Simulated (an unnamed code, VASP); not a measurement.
## TiAl3: VASP beside the unnamed code

Contents of INCAR:

```
PREC = Accurate
ENCUT = 520
EDIFF = 1E-6
ISMEAR = 0
SIGMA = 0.15
LREAL = False
LASPH = True
NELM = 60
ALGO = Fast
ISIF = 2
LWAVE = False
LCHARG = False
GGA = CA
NBANDS = 18
```

File KPOINTS:

```
regular mesh
0
Gamma
  16 16 16
```

File POSCAR:

```
TiAl3
1.0
   -1.9893955472      1.9893955472      4.2340305431
    1.9893955472     -1.9893955472      4.2340305431
    1.9893955472      1.9893955472     -4.2340305431
Ti Al
1 3
Direct
    0.0000000000      0.0000000000      0.0000000000
    0.5000000000      0.5000000000      0.0000000000
    0.7500000000      0.2500000000      0.5000000000
    0.2500000000      0.7500000000      0.5000000000
```

Input for the unnamed code:

```yaml
crystal:
  lattice:
    - [-1.9893955472, 1.9893955472, 4.2340305431]
    - [1.9893955472, -1.9893955472, 4.2340305431]
    - [1.9893955472, 1.9893955472, -4.2340305431]
  atoms:
    - { symbol: Ti, position: [0.0, 0.0, 0.0] }
    - { symbol: Al, position: [0.5, 0.5, 0.0] }
    - { symbol: Al, position: [0.75, 0.25, 0.5] }
    - { symbol: Al, position: [0.25, 0.75, 0.5] }
basis:
  ecutwfc: 520.0
kpoints:
  mp_grid: { grid: [16, 16, 16] }
hamiltonian:
  xc: lda
  pseudopotentials: { kind: paw, paw: { folder: soft_1 } }
scf:
  occupations: { method: gaussian, width: 0.15 }
output:
  forces: true
  stress: true
  eigenvalues: true
```

Alike in both runs: task single point; functional LDA; k mesh 16 × 16 × 16; occupations gaussian, width 0.15 eV; no spin polarisation.

|  | VASP | unnamed code |
| --- | --- | --- |
| version | VASP 6.6.1 | unnamed code |
| potentials or method | VASP PAW LDA potentials, release 64 (Ti_sv, Al) | scalar-relativistic, plane waves, PAW |
| plane-wave cutoff (eV) | 520 | 520 |
| valence electrons in the cell | 21 | 21 |

|  | VASP | unnamed code | unnamed code less VASP |
| --- | --- | --- | --- |
| gap on the k mesh at the Fermi level (eV) | none | none | - |
| pressure (GPa) | -9.5 | -9.6 | -0.10 |
| traceless stress, the component that is largest in VASP (GPa) | 5.40 | 5.39 | -0.009 |

The unnamed code warns that its potentials were made for another functional, while VASP's fit it. LDA's correlation is that of Perdew and Zunger in VASP and of Perdew and Wang (1992) in the unnamed code. A gap of «none» marks a metal or a gap that the smearing closes.

Cost of the runs:

|  | VASP | unnamed code |
| --- | --- | --- |
| wall time | not given | 25 s |
| run on | 1 core | 2 threads |
| processor | Intel Xeon 8259CL | Arm Neoverse N1 |
| launch command | `mpirun -np 1 vasp_std > vasp.out` | `dft run input.yaml --threads 2 --pin off --max-ram 4096MiB --backend cpu --events-out ev --progress --plain --runs-dir out` |

Each run was timed once on a shared host, so it is rough. A time includes anything else that the run computed. The unnamed code was a development build. These times show the scale of the cost.
